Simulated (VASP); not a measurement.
# BePd: elastic constants with LDA

Crystal: BePd.

```
CELL_PARAMETERS angstrom
2.76387 0.00000 0.00000
0.00000 2.76387 0.00000
0.00000 0.00000 2.76387
ATOMIC_POSITIONS crystal
Be 0.00000 0.00000 0.00000
Pd 0.50000 0.50000 0.50000
```

```
Program                   : VASP 6.6.1
Task                      : elastic constants
Functional                : LDA
Potentials or basis       : VASP PAW LDA potentials, release 64 (Be, Pd)
Cutoff                    : 600 eV
k mesh                    : 14 × 14 × 14
Occupations               : fermi-dirac, width 0.05 eV
Spin                      : no spin polarisation
Dipole correction         : no
Ions in elastic constants : relaxed
Further INCAR settings    : ALGO = Normal; EDIFF = 1e-08; IBRION = 6; POTIM = 0.015; NSW = 1; ISIF = 3
```

The elastic constants C11, C12, C44 are 259, 200, 94 GPa. The voigt bulk modulus is 220 GPa. The highest phonon frequency at Γ is 396 cm⁻¹.

Phonon frequencies in cm⁻¹ (negative: imaginary):
```tsv
q point	frequencies
(0.000, 0.000, 0.000)	0 0 0 396 396 396
```

Elastic tensor in Voigt notation (GPa, in the Cartesian axes of the cell as first typed):
```
259 200 200   0   0   0
200 259 200   0   0   0
200 200 259   0   0   0
  0   0   0  94   0   0
  0   0   0   0  94   0
  0   0   0   0   0  94
```

Clamped-ion elastic tensor (GPa):
```
259 200 200   0   0   0
200 259 200   0   0   0
200 200 259   0   0   0
  0   0   0  94   0   0
  0   0   0   0  94   0
  0   0   0   0   0  94
```

Run time: 5.1 min on 1 thread of Intel(R) Xeon(R) 6975P-C (Granite Rapids) (shared host), peak memory 0.5 GiB.

On the elastic constants: the cell is under a pressure of 2.7 GPa, the mean of the first three numbers on the first "in kB" line of OUTCAR. VASP's IBRION = 6 tables leave the pressure out of the nine constants of the upper-left block (C11, C12, …, C33). This is a convention, and it matters only for a stressed cell: the moduli and the test of stability need the slopes of stress against strain, which include it. So 2.7 GPa was added to those nine, and the others, such as C44, are unchanged. That makes C11 259 GPa in place of 257, and the Voigt bulk modulus 220 GPa in place of 217.

Caveat: the cell is under stress, which shifts elastic constants.
